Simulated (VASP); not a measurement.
# CuSi16 (a cell with a defect) in VASP: notebook, part 3 of 3

VASP 6.6.1. Earlier steps stand in the parts before.

## Step 5: Single point, PBE

Contents of INCAR:

```
SYSTEM = CuSi16
PREC     = Accurate       ! precision mode
ENCUT    = 520            ! plane-wave cutoff, eV
EDIFF    = 1E-6           ! SCF threshold, eV
ISMEAR   = 0              ! smearing method
SIGMA    = 0.02           ! smearing width, eV
LREAL    = Auto         
LASPH    = .TRUE.         ! aspherical terms in the spheres
NELM     = 100            ! most SCF steps
ALGO     = Normal         ! electronic algorithm
ISIF     = 2              ! what is computed and relaxed
LWAVE    = .FALSE.        ! write WAVECAR
LCHARG   = .FALSE.        ! write CHGCAR
GGA      = PE             ! functional
NELECT   = 74.0         
NBANDS   = 52             ! bands
```

Contents of KPOINTS:

```
regular mesh
0
G
  2 2 2
  0 0 0
```

Contents of POSCAR:

```
CuSi16
1.0
    0.0000000000      5.4300000000      5.4300000000
    5.4300000000      0.0000000000      5.4300000000
    5.4300000000      5.4300000000      0.0000000000
Si Cu
16 1
Direct
   -0.0115515654      0.0013696133      0.0163331492
    0.1204006446      0.1362844383      0.1249308471
   -0.0058807551      0.0033323204      0.5003203499
    0.1308163904      0.0875545120      0.6475255985
   -0.0101057090      0.5107383057      0.0013095764
    0.1198779926      0.6148643646      0.1397279006
    0.0091518416      0.4590166667      0.5182216390
    0.1234251381      0.6143612339      0.6290879374
    0.4932817680      0.0098633517     -0.0024488029
    0.6131622468      0.1363397790      0.1240528545
    0.4989943831      0.0032059853      0.4992894107
    0.6174512891      0.1362024862      0.6244986188
    0.4924162063      0.5107942910      0.0006580110
    0.6179331492      0.6364099448      0.1214957643
    0.4955374770      0.5107251381      0.4932566298
    0.6288241252      0.6144668508      0.6283845304
    0.8809489871      0.8302405157      0.4051939227
```

Potentials or basis: VASP PAW PBE potentials, release 64 (Si, Cu).

The run is started by

```sh
$ cat potpaw_PBE.64/Si/POTCAR potpaw_PBE.64/Cu/POTCAR > POTCAR
$ mpirun -np 1 vasp_std > vasp.out
```

OUTCAR:

```text
SYSTEM = CuSi16
   PREC = Accurate
   ENCUT = 520
   EDIFF = 1E-6
   ISMEAR = 0
   LREAL = Auto
   LASPH = .TRUE.
   NELM = 100
   ISIF = 2
   GGA = PE
   NELECT = 74.0

 ion  position               nearest neighbor table
   1  0.988  0.001  0.016-   4 2.33  10 2.36   2 2.36   6 2.42  17 2.45
   2  0.120  0.136  0.125-   9 2.34   5 2.35   3 2.35   1 2.36
   3  0.994  0.003  0.500-   4 2.32   2 2.35  12 2.36  17 2.41   8 2.44
   4  0.131  0.088  0.648-   3 2.32  11 2.32   1 2.33   7 2.33
   5  0.990  0.511  0.001-  14 2.33   8 2.34   6 2.34   2 2.35
   6  0.120  0.615  0.140-   5 2.34  13 2.34   7 2.38   1 2.42  17 2.62
   7  0.009  0.459  0.518-  17 2.33   4 2.33   6 2.38  16 2.39   8 2.39
   8  0.123  0.614  0.629-  15 2.34   5 2.34   7 2.39   3 2.44  17 2.54
   9  0.493  0.010  0.998-  10 2.34   2 2.34  12 2.34  14 2.34
  10  0.613  0.136  0.124-   9 2.34  13 2.35  11 2.35   1 2.36
  11  0.499  0.003  0.499-   4 2.32  10 2.35  12 2.36  17 2.42  16 2.44
  12  0.617  0.136  0.624-   9 2.34  15 2.35   3 2.36  11 2.36  17 2.87
  13  0.492  0.511  0.001-  14 2.33  16 2.34   6 2.34  10 2.35
  14  0.618  0.636  0.121-  15 2.33   5 2.33  13 2.33   9 2.34
  15  0.496  0.511  0.493-  14 2.33   8 2.34  16 2.34  12 2.35
  16  0.629  0.614  0.628-  15 2.34  13 2.34   7 2.39  11 2.44  17 2.55
[... 209 lines left out ...]
      2      -3.5486      2.00000
      3      -3.5050      2.00000
      4      -3.4727      2.00000
      5      -3.4690      2.00000
      6      -2.0426      2.00000
[... 405 lines left out ...]
     48      10.4999      0.00000
     49      10.5107      0.00000
 [bands above 49 left out]

------------------------ aborting loop because EDIFF is reached ----------------------------------------

  FORCE on cell =-STRESS in cart. coord.  units (eV):
  Direction    XX          YY          ZZ          XY          YZ          ZX
  --------------------------------------------------------------------------------------
  -------------------------------------------------------------------------------------
  Total       -2.0027489     -1.7070274     -1.7434459     -0.2416956     -0.0380023      0.2921090
  in kB      -10.0209200     -8.5412532     -8.7234762     -1.2093440     -0.1901478      1.4615918
  external PRESSURE =      -9.0952165 kB  Pullay stress =       0.0000000 kB

 VOLUME and BASIS-vectors are now :
 -----------------------------------------------------------------------------
  energy-cutoff  :      520.00
  volume of cell :      320.21
      direct lattice vectors                 reciprocal lattice vectors
     0.000000000  5.430000000  5.430000000    -0.092081031  0.092081031  0.092081031
     5.430000000  0.000000000  5.430000000     0.092081031 -0.092081031  0.092081031
     5.430000000  5.430000000  0.000000000     0.092081031  0.092081031 -0.092081031

 POSITION                                       TOTAL-FORCE (eV/Angst)
 -----------------------------------------------------------------------------------
      0.09613      5.45596      5.37471        -0.012631     -0.008069      0.005318
      1.41840      1.33215      1.39380        -0.002873     -0.001571      0.000422
      2.73483      8.11481      5.41616         0.001292      0.006086     -0.003991
      3.99149      4.22640      1.18575         0.001288     -0.007373      0.005525
      2.78042      5.38224      8.14844        -0.001945      0.003988     -0.000402
      4.09744      1.40966      3.98965        -0.004041     -0.001686      0.004713
[... 9 lines left out ...]
      6.74868      6.82664      6.75107         0.006738     -0.001397     -0.000512
      6.70841      6.98376      9.29176        -0.000398     -0.014337      0.010842
 -----------------------------------------------------------------------------------
    total drift:                               -0.000319      0.001414      0.013786

  FREE ENERGIE OF THE ION-ELECTRON SYSTEM (eV)
  ---------------------------------------------------
  free  energy   TOTEN  =       -94.2195384226 eV

  energy  without entropy=      -94.2195384226  energy(sigma->0) =      -94.21953842
```

OSZICAR:

```text
N       E                     dE             d eps       ncg     rms          rms(c)
DAV:   1     0.326339951492E+03    0.32634E+03   -0.27684E+04   832   0.123E+03
[... 11 lines left out ...]
DAV:  13    -0.942243194719E+02   -0.58490E-02   -0.65767E-02  1328   0.512E+00    0.514E-01
DAV:  14    -0.942201429461E+02    0.41765E-02   -0.18586E-02  1312   0.281E+00    0.226E-01
DAV:  15    -0.942196685327E+02    0.47441E-03   -0.25329E-03  1344   0.818E-01    0.997E-02
DAV:  16    -0.942196281150E+02    0.40418E-04   -0.36527E-04  1328   0.120E-01    0.653E-02
DAV:  17    -0.942195539346E+02    0.74180E-04   -0.93770E-05  1352   0.269E-01    0.331E-02
DAV:  18    -0.942195367335E+02    0.17201E-04   -0.85131E-05  1344   0.191E-01    0.902E-03
DAV:  19    -0.942195379741E+02   -0.12406E-05   -0.26372E-05  1264   0.577E-02    0.338E-03
DAV:  20    -0.942195384226E+02   -0.44856E-06   -0.57755E-07   592   0.940E-03
   1 F= -.94219538E+02 E0= -.94219538E+02  d E =-.329907E-23
```

stdout:

```text
POSCAR found type information on POSCAR SiCu
 POSCAR found :  2 types and      17 ions
 scaLAPACK will be used
 LDA part: xc-table for (Slater+PW92), standard interpolation
 POSCAR, INCAR and KPOINTS ok, starting setup
 FFT: planning ... GRIDC
 FFT: planning ... GRID_SOFT
 FFT: planning ... GRID
 WAVECAR not read
 entering main loop
 the old and the new charge density differ
 old charge density:    75.00000 new   74.00000
    0.228E+01
```

Wall time 11 min (1 thread of Intel Xeon 8259CL, shared host); peak memory 0.5 GiB.

Results:

* Free energy: -94.2195 eV
* Largest force: 0.018 eV/Å

Forces in eV/Å, atoms in the order of the input:
```
Si  -0.013 -0.008  0.005
Si  -0.003 -0.002  0.000
Si   0.001  0.006 -0.004
Si   0.001 -0.007  0.006
Si  -0.002  0.004  0.000
Si  -0.004 -0.002  0.005
Si  -0.006  0.001 -0.009
Si   0.007  0.004  0.005
Si   0.003  0.003  0.001
Si   0.000  0.005  0.001
Si   0.001 -0.003 -0.015
Si   0.003  0.003  0.000
Si  -0.001  0.002 -0.002
Si   0.002  0.004  0.002
Si   0.003  0.005 -0.005
Si   0.007 -0.001 -0.001
Cu   0.000 -0.014  0.011
```

Caveat: the k points lie up to 0.50 Å⁻¹ apart; the cell carries a net charge on a neutralising background, which shifts energy and pressure; the cell is charged against a uniform background, so pressure and absolute levels hang on convention.

## Step 6: Single point, PBE

Contents of INCAR:

```
PREC = Accurate ; ENCUT = 520
EDIFF = 1E-6 ; ISMEAR = 0
SIGMA = 0.02 ; LREAL = Auto
LASPH = True ; NELM = 60
ALGO = Normal ; ISIF = 2
LWAVE = False ; LCHARG = False
GGA = PE ; NELECT = 74.0
NBANDS = 52
```

Contents of KPOINTS:

```
Automatic mesh
0
Gamma
  2 2 2
```

Contents of POSCAR:

```
CuSi16
1.0
    0.0000000000      5.4300000000      5.4300000000
    5.4300000000      0.0000000000      5.4300000000
    5.4300000000      5.4300000000      0.0000000000
Si Cu
16 1
Direct
    0.0007859116      0.0057021179     -0.0073975138
    0.1253244936      0.1317408840      0.1164460405
   -0.0138166667     -0.0061958564      0.4908313996
    0.1204826888      0.0963685083      0.6248298343
   -0.0024614180      0.5061437385     -0.0000991713
    0.1296203499      0.6160761510      0.1300671271
    0.0079730203      0.4677879374      0.5125109576
    0.1225947514      0.6137783610      0.6272577348
    0.4980094843      0.0065446593      0.0027315838
    0.6204067219      0.1349312155      0.1248973297
    0.4882089319      0.0057492634      0.5053065378
    0.6118279926      0.1317810313      0.6300500921
    0.5012926335      0.5095515654      0.0058775322
    0.6252638122      0.6327702578      0.1299680479
    0.4952337017      0.5061810313      0.5022478821
    0.6255623389      0.6160790976      0.6341999079
    0.8592368324      0.8378009208      0.3636394107
```

Potentials or basis: VASP PAW PBE potentials, release 64 (Si, Cu).

The run is started by

```sh
$ cat potpaw_PBE.64/Si/POTCAR potpaw_PBE.64/Cu/POTCAR > POTCAR
$ mpirun -np 1 vasp_std > vasp.out
```

OUTCAR:

```text
PREC = Accurate
   ENCUT = 520
   EDIFF = 1E-6
   ISMEAR = 0
   LREAL = Auto
   LASPH = True
   NELM = 60
   ISIF = 2
   GGA = PE
   NELECT = 74.0

 ion  position               nearest neighbor table
   1  0.001  0.006  0.993-   4 2.32   2 2.35  17 2.36  10 2.39   6 2.44
   2  0.125  0.132  0.116-   9 2.34   1 2.35   5 2.35   3 2.35
   3  0.986  0.994  0.491-   4 2.33  12 2.35   2 2.35   8 2.39  17 2.57
   4  0.120  0.096  0.625-  11 2.32   1 2.32   3 2.33   7 2.33
   5  0.998  0.506  1.000-  14 2.33   6 2.34   8 2.34   2 2.35
   6  0.130  0.616  0.130-  13 2.33   5 2.34   7 2.40   1 2.44  17 2.49
   7  0.008  0.468  0.513-   4 2.33  17 2.34   8 2.36  16 2.40   6 2.40
   8  0.123  0.614  0.627-  15 2.34   5 2.34   7 2.36   3 2.39  17 2.88
   9  0.498  0.007  0.003-  12 2.34   2 2.34  10 2.34  14 2.34
  10  0.620  0.135  0.125-   9 2.34  13 2.35   1 2.39  11 2.39  17 2.63
  11  0.488  0.006  0.505-   4 2.32  12 2.35  17 2.37  10 2.39  16 2.44
  12  0.612  0.132  0.630-   9 2.34  11 2.35  15 2.35   3 2.35
  13  0.501  0.510  0.006-  14 2.33   6 2.33  16 2.33  10 2.35
  14  0.625  0.633  0.130-  13 2.33   5 2.33  15 2.33   9 2.34
  15  0.495  0.506  0.502-  14 2.33  16 2.34   8 2.34  12 2.35
[... 208 lines left out ...]
  band No.  band energies     occupation
      1      -5.8951      2.00000
      2      -3.5323      2.00000
      3      -3.5177      2.00000
      4      -3.4850      2.00000
      5      -3.4663      2.00000
      6      -2.0285      2.00000
[... 405 lines left out ...]
     48      10.4838      0.00000
     49      10.5223      0.00000
 [bands above 49 left out]

------------------------ aborting loop because EDIFF is reached ----------------------------------------

  FORCE on cell =-STRESS in cart. coord.  units (eV):
  Direction    XX          YY          ZZ          XY          YZ          ZX
  --------------------------------------------------------------------------------------
  -------------------------------------------------------------------------------------
  Total       -1.4338939     -2.0856146     -1.4367125     -0.0665141     -0.0683447     -0.5878366
  in kB       -7.1746069    -10.4355453     -7.1887098     -0.3328088     -0.3419681     -2.9412893
  external PRESSURE =      -8.2662873 kB  Pullay stress =       0.0000000 kB

 VOLUME and BASIS-vectors are now :
 -----------------------------------------------------------------------------
  energy-cutoff  :      520.00
  volume of cell :      320.21
      direct lattice vectors                 reciprocal lattice vectors
     0.000000000  5.430000000  5.430000000    -0.092081031  0.092081031  0.092081031
     5.430000000  0.000000000  5.430000000     0.092081031 -0.092081031  0.092081031
     5.430000000  5.430000000  0.000000000     0.092081031  0.092081031 -0.092081031

 POSITION                                       TOTAL-FORCE (eV/Angst)
 -----------------------------------------------------------------------------------
      5.42079      5.39410      0.03523        -0.013207     -0.008976      0.007931
      1.34766      1.31281      1.39587        -0.002762      0.002434     -0.000851
      8.06157      8.02019     10.75133         0.000916      0.007316      0.000397
      3.91611      4.04705      1.17750         0.004758     -0.007784      0.001779
      8.17782     10.84610      8.16500        -0.001920      0.004164      0.003742
      4.05156      1.41010      4.04913        -0.005608     -0.000940      0.004699
[... 9 lines left out ...]
      6.78901      6.84051      6.74211         0.009079     -0.002111     -0.002835
      6.52382      6.64022      9.21491         0.003551     -0.014560      0.000688
 -----------------------------------------------------------------------------------
    total drift:                               -0.008394      0.000133      0.001460

  FREE ENERGIE OF THE ION-ELECTRON SYSTEM (eV)
  ---------------------------------------------------
  free  energy   TOTEN  =       -94.2207168198 eV

  energy  without entropy=      -94.2207168198  energy(sigma->0) =      -94.22071682
```

stdout:

```text
POSCAR found type information on POSCAR SiCu
 POSCAR found :  2 types and      17 ions
 scaLAPACK will be used
 LDA part: xc-table for (Slater+PW92), standard interpolation
 POSCAR, INCAR and KPOINTS ok, starting setup
 FFT: planning ... GRIDC
 FFT: planning ... GRID_SOFT
 FFT: planning ... GRID
 WAVECAR not read
 entering main loop
 the old and the new charge density differ
 old charge density:    75.00000 new   74.00000
    0.226E+01
```

Run time: 11 min. Hardware: 1 thread of Intel Xeon 8259CL, shared host; peak memory 0.5 GiB.

Results:

| Quantity | Value |
| --- | --- |
| Free energy | -94.2207 eV |
| Largest force | 0.018 eV/Å |

Forces on the atoms (eV/Å):
```
Si  -0.013 -0.009  0.008
Si  -0.003  0.002 -0.001
Si   0.001  0.007  0.000
Si   0.005 -0.008  0.002
Si  -0.002  0.004  0.004
Si  -0.006 -0.001  0.005
Si  -0.004  0.006 -0.003
Si   0.001  0.004  0.003
Si   0.004  0.002  0.003
Si   0.000 -0.003  0.002
Si   0.003 -0.007 -0.014
Si  -0.002  0.004 -0.002
Si  -0.002  0.003 -0.002
Si   0.001  0.006  0.000
Si   0.005  0.004 -0.003
Si   0.009 -0.002 -0.003
Cu   0.004 -0.015  0.001
```

Caveat: the k points lie up to 0.50 Å⁻¹ apart; the cell carries a net charge on a neutralising background, which shifts energy and pressure; the cell is charged against a uniform background, so pressure and absolute levels hang on convention.
